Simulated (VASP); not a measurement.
## HgTe: single point with PBE

Crystal: HgTe.

```
Hg Te
1.0
     0.00000    3.39102    3.39102
     3.39102    0.00000    3.39102
     3.39102    3.39102    0.00000
Hg Te
1 1
Direct
  0.00000 0.00000 0.00000
  0.25000 0.25000 0.25000
```

```
Program             : VASP 6.6.1
Task                : single point
Functional          : PBE
Potentials or basis : VASP PAW PBE potentials, release 64 (Hg, Te)
Cutoff              : 500 eV
k mesh              : 12 × 12 × 12
Occupations         : gaussian, width 0.1 eV
Spin                : no spin polarisation
```

```
Pressure               : -1.7 GPa
Band gap on the k mesh : zero (filled and empty bands touch)
```

Levels at points of the mesh, in eV from the Fermi level:
```tsv
k point	band 7	band 8	band 9	band 10	band 11	band 12
(0.00, 0.00, 0.00)	-1.12	-0.08	-0.08	-0.08	4.38	4.38
(0.50, 0.00, 0.00)	-4.70	-0.81	-0.81	0.62	5.07	5.07
(0.50, 0.50, 0.00)	-4.77	-1.79	-1.79	1.81	2.77	7.67
```

Wall time 32 s on 1 thread of Intel Xeon 8481C, on a shared host, peak memory 0.26 GiB.

Caveat: semilocal functionals underestimate gaps, and a narrow one can read as zero; spin-orbit coupling is left out, which moves the levels of the heavy elements.
